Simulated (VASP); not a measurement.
# MnS (P6_3mc) in VASP: further runs

The runs below take MnS through relaxation of shape and atoms at fixed volume, relaxation of cell and atoms, with PBE.

Program: VASP 6.6.1. These are calculated values, not measurements. Logs are shortened: lines on timing, memory, paths and dates and some standing lists are left out, and cuts for length are marked.

## 1. The cell of the first run

The structure is hexagonal, space group P6_3mc (No. 186). Conventional cell: a = 3.503 Å, b = 3.503 Å, c = 6.072 Å, α = 90.00°, β = 90.00°, γ = 120.00°. Mn (site symmetry 3m) has 4 S at 2.18 to 2.22 Å within 2.9 Å. S (site symmetry 3m) has 4 Mn at 2.18 to 2.22 Å within 2.9 Å.

## 2. Relaxation of shape and atoms at fixed volume, PBE (16.13 Å³/atom)

INCAR reads:

```
SYSTEM = MnS
ALGO     = Normal         ! electronic algorithm
EDIFF    = 1E-7           ! SCF threshold, eV
EDIFFG   = -0.01          ! ionic threshold
ENCUT    = 600            ! plane-wave cutoff, eV
GGA      = PE             ! functional
IBRION   = 2              ! ionic algorithm
ISIF     = 4              ! what is computed and relaxed
ISMEAR   = 0              ! smearing method
LASPH    = .TRUE.         ! aspherical terms in the spheres
LCHARG   = .FALSE.        ! write CHGCAR
LREAL    = .FALSE.        ! projectors in reciprocal space
LWAVE    = .FALSE.        ! write WAVECAR
NELM     = 100            ! most SCF steps
NSW      = 60             ! ionic steps
PREC     = Accurate       ! precision mode
SIGMA    = 0.05           ! smearing width, eV
```

KPOINTS reads:

```
k-points
0
G
  12 12 6
  0 0 0
```

POSCAR reads:

```
MnS
1.0
    3.5026377119      0.0000000000      0.0000000000
   -1.7513188559      3.0333732387      0.0000000000
    0.0000000000      0.0000000000      6.0721278029
Mn S
2 2
Direct
    0.3333333333      0.6666666667      0.0098675978
    0.6666666667      0.3333333333      0.5098675978
    0.3333333333      0.6666666667      0.3751324022
    0.6666666667      0.3333333333      0.8751324022
```

Potentials or basis: VASP PAW PBE potentials, release 64 (Mn_pv, S).

Run with:

```bash
$ cat potpaw_PBE.64/Mn_pv/POTCAR potpaw_PBE.64/S/POTCAR > POTCAR
$ mpirun -np 1 vasp_std > vasp.out
```

OUTCAR:

```text
SYSTEM = MnS
   EDIFF = 1E-7
   EDIFFG = -0.01
   ENCUT = 600
   GGA = PE
   IBRION = 2
   ISIF = 4
   ISMEAR = 0
   LASPH = .TRUE.
   LREAL = .FALSE.
   NELM = 100
   NSW = 60
   PREC = Accurate

 ion  position               nearest neighbor table
   1  0.333  0.667  0.010-   4 2.18   4 2.18   4 2.18   3 2.22
   2  0.667  0.333  0.510-   3 2.18   3 2.18   3 2.18   4 2.22
   3  0.333  0.667  0.375-   2 2.18   2 2.18   2 2.18   1 2.22
   4  0.667  0.333  0.875-   1 2.18   1 2.18   1 2.18   2 2.22

  LATTYP: Found a hexagonal cell.
 ALAT       =     3.5026377119
 C/A-ratio  =     1.7335871713

  Lattice vectors:

 A1 = (   3.5026377119,   0.0000000000,   0.0000000000)
 A2 = (  -1.7513188559,   3.0333732387,   0.0000000000)
 A3 = (   0.0000000000,   0.0000000000,   6.0721278029)

Analysis of symmetry for initial positions (statically):
=====================================================================
 Subroutine PRICEL returns:
 Original cell was already a primitive cell.

 Routine SETGRP: Setting up the symmetry group for a
 hexagonal supercell.

 Subroutine GETGRP returns: Found 12 space group operations
 (whereof  6 operations were pure point group operations)
 out of a pool of 24 trial point group operations.

The static configuration has the point symmetry C_3v.
 The point group associated with its full space group is C_6v.

Analysis of symmetry for dynamics (positions and initial velocities):
=====================================================================
 Subroutine PRICEL returns:
 Original cell was already a primitive cell.

 Routine SETGRP: Setting up the symmetry group for a
 hexagonal supercell.

 Subroutine GETGRP returns: Found 12 space group operations
 (whereof  6 operations were pure point group operations)
 out of a pool of 24 trial point group operations.

The dynamic configuration has the point symmetry C_3v.
 The point group associated with its full space group is C_6v.

 Subroutine INISYM returns: Found 12 space group operations
 (whereof  6 operations are pure point group operations),
 and found     1 'primitive' translations

----------------------------------------------------------------------------------------

                                     Primitive cell

  volume of cell :      64.5152

  direct lattice vectors                    reciprocal lattice vectors
     3.502637712  0.000000000  0.000000000     0.285499124  0.164832996  0.000000000
    -1.751318856  3.033373239  0.000000000     0.000000000  0.329665993  0.000000000
     0.000000000  0.000000000  6.072127803     0.000000000  0.000000000  0.164686916

  length of vectors
     3.502637712  3.502637712  6.072127803     0.329665993  0.329665993  0.164686916

  position of ions in fractional coordinates (direct lattice)
     0.333333333  0.666666667  0.009867598
     0.666666667  0.333333333  0.509867598
     0.333333333  0.666666667  0.375132402
     0.666666667  0.333333333  0.875132402

  ion indices of the primitive-cell ions
   primitive index   ion index
                 1           1
                 2           2
                 3           3
                 4           4

----------------------------------------------------------------------------------------

 KPOINTS: k-points

Automatic generation of k-mesh.
 Grid dimensions read from file:
 generate k-points for:   12   12    6

 Generating k-lattice:

  Cartesian coordinates                     Fractional coordinates (reciprocal lattice)
     0.023791594  0.013736083  0.000000000     0.083333333 -0.000000000  0.000000000
     0.000000000  0.027472166  0.000000000     0.000000000  0.083333333  0.000000000
     0.000000000  0.000000000  0.027447819     0.000000000  0.000000000  0.166666667

  Length of vectors
     0.027472166  0.027472166  0.027447819

  Shift w.r.t. Gamma in fractional coordinates (k-lattice)
     0.000000000  0.000000000  0.000000000

 Subroutine IBZKPT returns following result:
 ===========================================

 Found     76 irreducible k-points:

 Following reciprocal coordinates:
            Coordinates               Weight
  0.000000  0.000000  0.000000      1.000000
  0.083333  0.000000  0.000000      6.000000
  0.166667  0.000000  0.000000      6.000000
  0.250000  0.000000  0.000000      6.000000
  0.333333  0.000000  0.000000      6.000000
  0.416667  0.000000  0.000000      6.000000
[... 16 lines left out ...]
  0.250000  0.000000  0.166667     12.000000
  0.333333  0.000000  0.166667     12.000000
 [... further k-points ...]
   k-points           NKPTS =     76   k-points in BZ     NKDIM =     76   number of bands    NBANDS=     23
   number of dos      NEDOS =    301   number of ions     NIONS =      4
   total plane-waves  NPLWV =  39200
   dimension x,y,z NGX =    28 NGY =   28 NGZ =   50
   dimension x,y,z NGXF=    56 NGYF=   56 NGZF=  100
   ions per type =               2   2
   NGX,Y,Z   is equivalent  to a cutoff of  13.29, 13.29, 13.69 a.u.
   NGXF,Y,Z  is equivalent  to a cutoff of  26.58, 26.58, 27.38 a.u.
 SYSTEM =  MnS
   PREC   = accura    normal or accurate (medium, high low for compatibility)
   ISTART =      0    job   : 0-new  1-cont  2-samecut
   ICHARG =      2    charge: 1-file 2-atom 10-const
   ISPIN  =      1    spin polarized calculation?
   LNONCOLLINEAR =      F non collinear calculations
   LSORBIT =      F    spin-orbit coupling
   LASPH  =      T    aspherical Exc in radial PAW
   ENCUT  =  600.0 eV  44.10 Ry    6.64 a.u.   7.00  7.00 12.13*2*pi/ulx,y,z
   NELM   =    100;   NELMIN=  2; NELMDL= -5     # of ELM steps
   EDIFF  = 0.1E-06   stopping-criterion for ELM
   LREAL  =      F    real-space projection
   EDIFFG = -.1E-01   stopping-criterion for IOM
   NSW    =     60    number of steps for IOM
   IBRION =      2    ionic relax: 0-MD 1-quasi-New 2-CG
   NFREE  =      1    steps in history (QN), initial steepest desc. (CG)
   ISIF   =      4    stress and relaxation
   ISYM   =      2    0-nonsym 1-usesym 2-fastsym
   POTIM  = 0.5000    time-step for ionic-motion
   TEBEG  =    0.0;   TEEND  =   0.0 temperature during run
   PSTRESS=    0.0 pullay stress
   NELECT =      38.0000    total number of electrons
   NUPDOWN=      -1.0000    fix difference up-down
   EMIN   =  10.00;   EMAX   =-10.00  energy-range for DOS
   EFERMI =   0.00;   METHOD = LEGACY
   ISMEAR =     0;   SIGMA  =   0.05  broadening in eV -4-tet -1-fermi 0-gaus
   EFERMI_NEDOS =   21; number of points for ismear=-14 and -15
   IALGO  =     38    algorithm
   IMIX   =      4    mixing-type and parameters
     AMIX     =   0.40;   BMIX     =  1.00
     AMIX_MAG =   1.60;   BMIX_MAG =  1.00
  volume/ion in A,a.u.               =      16.13       108.84
  Fermi-wavevector in a.u.,A,eV,Ry     =   1.372299  2.593269 25.622548  1.883204
  Thomas-Fermi vector in A             =   2.497918
   LORBIT       =      0    0 simple, 1 ext, 2 COOP (PROOUT), +10 PAW based schemes
   GGA     = PE    functional components
   LHFCALC =     F    Hartree Fock is set to
   AEXX    =    0.0000 exact exchange contribution
   IVDW    =     0    specifies the selected vdW correction
   LEPSILON=     F    determine dielectric tensor
   LRPA    =     F    only Hartree local field effects (RPA)
 conjugate gradient relaxation of ions
 non-spin polarized calculation
 Gauss-broadening in eV      SIGMA  =   0.05
  energy-cutoff  :      600.00
  volume of cell :       64.52
 maximum number of plane-waves:      2193
 NGX is ok and might be reduce to    28
   NGX = 13   NGY = 13   NGZ = 25

--------------------------------------- Ionic step        1  -------------------------------------------

 number of electron      38.0000003 magnetization

 Free energy of the ion-electron system (eV)
  ---------------------------------------------------
  ext. energy  EPLUGINS =         0.00000000
  ---------------------------------------------------
  free energy    TOTEN  =       -27.01461416 eV

  energy without entropy =      -27.00718032  energy(sigma->0) =      -27.01089724

------------------------ aborting loop because EDIFF is reached ----------------------------------------

  FORCE on cell =-STRESS in cart. coord.  units (eV):
  Direction    XX          YY          ZZ          XY          YZ          ZX
  --------------------------------------------------------------------------------------
  -------------------------------------------------------------------------------------
  Total       -1.8064869     -1.8064869     -1.8795549     -0.0000000      0.0000000      0.0000000
  in kB      -44.8624952    -44.8624952    -46.6770740     -0.0000000      0.0000000      0.0000000
  external PRESSURE =     -45.4673548 kB  Pullay stress =       0.0000000 kB
[... 137 lines left out ...]
  energy  without entropy=      -27.0073114512  energy(sigma->0) =      -27.01110325

--------------------------------------- Ionic step        5  -------------------------------------------

 number of electron      38.0000004 magnetization

 Free energy of the ion-electron system (eV)
  ---------------------------------------------------
  ext. energy  EPLUGINS =         0.00000000
  ---------------------------------------------------
  free energy    TOTEN  =       -27.01499054 eV

  energy without entropy =      -27.00738904  energy(sigma->0) =      -27.01118979

 E-fermi :   6.7250     XC(G=0): -10.9140

 val. band max:        6.7247035368   @ k =   0.1667   0.0833   0.3333
 cond. band min:       6.7255885839   @ k =   0.2500   0.2500   0.3333
 fundamental gap:      0.0008850470
 Fermi energy:         6.7250361259

 k-point     1 :       0.0000    0.0000    0.0000
  band No.  band energies     occupation
      1     -41.0606      2.00000
      2     -41.0445      2.00000
      3     -40.9174      2.00000
      4     -40.9174      2.00000
      5     -40.9152      2.00000
      6     -40.9152      2.00000
[... 613 lines left out ...]
     22       7.8519      0.00000
     23       8.5858      0.00000

 [... further k-points ...]

------------------------ aborting loop because EDIFF is reached ----------------------------------------

  FORCE on cell =-STRESS in cart. coord.  units (eV):
  Direction    XX          YY          ZZ          XY          YZ          ZX
  --------------------------------------------------------------------------------------
  -------------------------------------------------------------------------------------
  Total       -1.8013743     -1.8013743     -1.7801521     -0.0000000      0.0000000     -0.0000000
  in kB      -44.7355275    -44.7355275    -44.2084936     -0.0000000      0.0000000     -0.0000000
  external PRESSURE =     -44.5598495 kB  Pullay stress =       0.0000000 kB
[... 19 lines left out ...]
  FREE ENERGIE OF THE ION-ELECTRON SYSTEM (eV)
  ---------------------------------------------------
  free  energy   TOTEN  =       -27.0149905423 eV

  energy  without entropy=      -27.0073890409  energy(sigma->0) =      -27.01118979

 reached required accuracy - stopping structural energy minimisation
```

Run time: 10 min. Hardware: 1 thread of Intel Xeon 8259CL, shared host; peak memory 0.27 GiB.

Results:

```yaml
Free_energy: -27.0150 eV
Energy_gained_by_relaxing: 0.1 meV/atom
Ionic_steps: 5
Pressure_after_relaxing: -4.5 GPa
Largest_force_after_relaxing: 0.009 eV/Å
Band_gap_on_the_k_mesh: zero (bands 19 and 20 overlap by 1.20 eV)
```

Forces in eV/Å, atoms in the order of the input:
```
Mn   0.000  0.000 -0.009
Mn   0.000  0.000 -0.009
S    0.000  0.000  0.009
S    0.000  0.000  0.009
```

Step by step:
| step | energy change (eV) | largest force (eV/Å) | pressure (GPa) | volume (Å³) |
| --- | --- | --- | --- | --- |
| 1 | 0.0000 | 0.0287 | -4.55 | 64.52 |
| 2 | -0.0001 | 0.0032 | -4.52 | 64.52 |
| 3 | -0.0002 | 0.0139 | -4.49 | 64.52 |
| 4 | -0.0003 | 0.0074 | -4.49 | 64.52 |
| 5 | -0.0004 | 0.0094 | -4.46 | 64.52 |

Final structure:
```xyz
4
Lattice="3.5099 0.0000 0.0000 -1.7550 3.0397 0.0000 0.0000 0.0000 6.0469" Properties=species:S:1:pos:R:3 pbc="T T T"
Mn    0.0000    2.0265    0.0560
Mn    1.7550    1.0132    3.0795
S     0.0000    2.0265    2.2721
S     1.7550    1.0132    5.2955
```

Caveat: the run has no spin polarisation; semilocal functionals often make such compounds metallic where correlation or magnetic order opens a gap, which also shifts bond lengths. With open d or f shells a metallic result of PBE can be an artefact of self-interaction; +U or a hybrid may open a gap.

## 3. Relaxation of cell and atoms, PBE

This run uses another cell than the first one, of 22.01 Å³/atom.

INCAR reads:

```
SYSTEM = MnS
PREC     = Accurate       ! precision mode
ENCUT    = 600            ! plane-wave cutoff, eV
EDIFF    = 1E-6           ! SCF threshold, eV
ISMEAR   = 0              ! smearing method
SIGMA    = 0.05           ! smearing width, eV
LREAL    = .False.        ! projectors in reciprocal space
LASPH    = .True.         ! aspherical terms in the spheres
NELM     = 80             ! most SCF steps
ALGO     = Normal         ! electronic algorithm
ISIF     = 3              ! what is computed and relaxed
LWAVE    = .False.        ! write WAVECAR
LCHARG   = .False.        ! write CHGCAR
GGA      = PE             ! functional
IBRION   = 2              ! ionic algorithm
NSW      = 80             ! ionic steps
EDIFFG   = -0.01          ! ionic threshold
```

KPOINTS reads:

```
regular mesh
0
Gamma
  10 10 6
  0 0 0
```

POSCAR reads:

```
MnS
1.0
    3.9760000000      0.0000000000      0.0000000000
   -1.9880000000      3.4433170054      0.0000000000
    0.0000000000      0.0000000000      6.4320000000
Mn S
2 2
Direct
    0.3333333333      0.6666666667      0.0000000000
    0.6666666667      0.3333333333      0.5000000000
    0.3333333333      0.6666666667      0.3850000000
    0.6666666667      0.3333333333      0.8850000000
```

Potentials or basis: VASP PAW PBE potentials, release 64 (Mn_pv, S).

Run with:

```bash
$ cat potpaw_PBE.64/Mn_pv/POTCAR potpaw_PBE.64/S/POTCAR > POTCAR
$ mpirun -np 1 vasp_std > vasp.out
```

It took 26 min on 1 thread of Intel Xeon 8259CL, shared host; peak memory 0.32 GiB.

Results (log left out):

- Free energy: -27.0619 eV
- Relaxed volume: 15.53 Å³/atom
- Relaxed cell: a = 3.461 Å, b = 3.461 Å, c = 5.986 Å, α = 90.00°, β = 90.00°, γ = 120.00°
- Space group after relaxing (to 0.1 Å): P6_3mc (No. 186)
- Energy gained by relaxing: 572.0 meV/atom
- Ionic steps: 18
- Pressure after relaxing: 0.1 GPa
- Largest force after relaxing: 0.010 eV/Å
- Band gap on the k mesh: zero (bands 19 and 20 overlap by 1.25 eV)

Forces on the atoms (eV/Å):
```
Mn   0.000  0.000 -0.010
Mn   0.000  0.000 -0.010
S    0.000  0.000  0.010
S    0.000  0.000  0.010
```

The path:
```
step  energy change (eV)  largest force (eV/Å)  pressure (GPa)  volume (Å³)
   1              0.0000                0.1838          -20.14        88.06
   2             -2.0409                0.5151           13.64        57.29
   3             -2.2408                0.4115           -0.08        62.47
   4             -2.2397                0.4191            0.89        62.01
   5             -2.2479                0.1567            1.17        61.84
   6             -2.2519                0.0791            1.04        61.90
   7             -2.2594                0.0394           -0.54        62.68
   8             -2.2599                0.0217           -1.28        63.02
   9             -2.2653                0.0546           -1.28        63.02
  10             -2.2788                0.1299           -1.46        63.00
  11             -2.2750                0.0944           -1.79        62.88
  12             -2.2832                0.0969           -1.59        62.96
  13             -2.2874                0.0171            0.45        61.90
  14             -2.2878                0.0090           -0.04        62.14
  15             -2.2879                0.0129           -0.06        62.16
  16             -2.2880                0.0241           -0.09        62.17
  17             -2.2880                0.0161            0.00        62.13
  18             -2.2880                0.0096            0.07        62.10
```

Final structure:
```
CELL_PARAMETERS angstrom
3.46124 0.00000 0.00000
-1.73062 2.99752 0.00000
0.00000 0.00000 5.98594
ATOMIC_POSITIONS crystal
Mn 0.33333 0.66667 0.00971
Mn 0.66667 0.33333 0.50971
S 0.33333 0.66667 0.37529
S 0.66667 0.33333 0.87529
```

Levels at points of the mesh, in eV from the Fermi level:
| k point | band 17 | band 18 | band 19 | band 20 | band 21 | band 22 |
| --- | --- | --- | --- | --- | --- | --- |
| (0.00, 0.00, 0.00) | -0.45 | -0.43 | -0.43 | 2.04 | 2.04 | 3.24 |
| (0.50, 0.00, 0.00) | -0.27 | -0.19 | -0.18 | -0.04 | 0.31 | 0.42 |
| (0.00, 0.00, 0.50) | -0.65 | -0.65 | 1.03 | 1.03 | 2.71 | 2.71 |
| (0.50, 0.00, 0.50) | -0.25 | -0.25 | -0.21 | -0.21 | 0.84 | 0.84 |

Caveat: the volume moved by over 15 % at a fixed basis, so the end points are rough; the run has no spin polarisation; semilocal functionals often make such compounds metallic where correlation or magnetic order opens a gap, which also shifts bond lengths. Spin polarisation is off, so any magnetic state and its effect on volume and gap are missing.
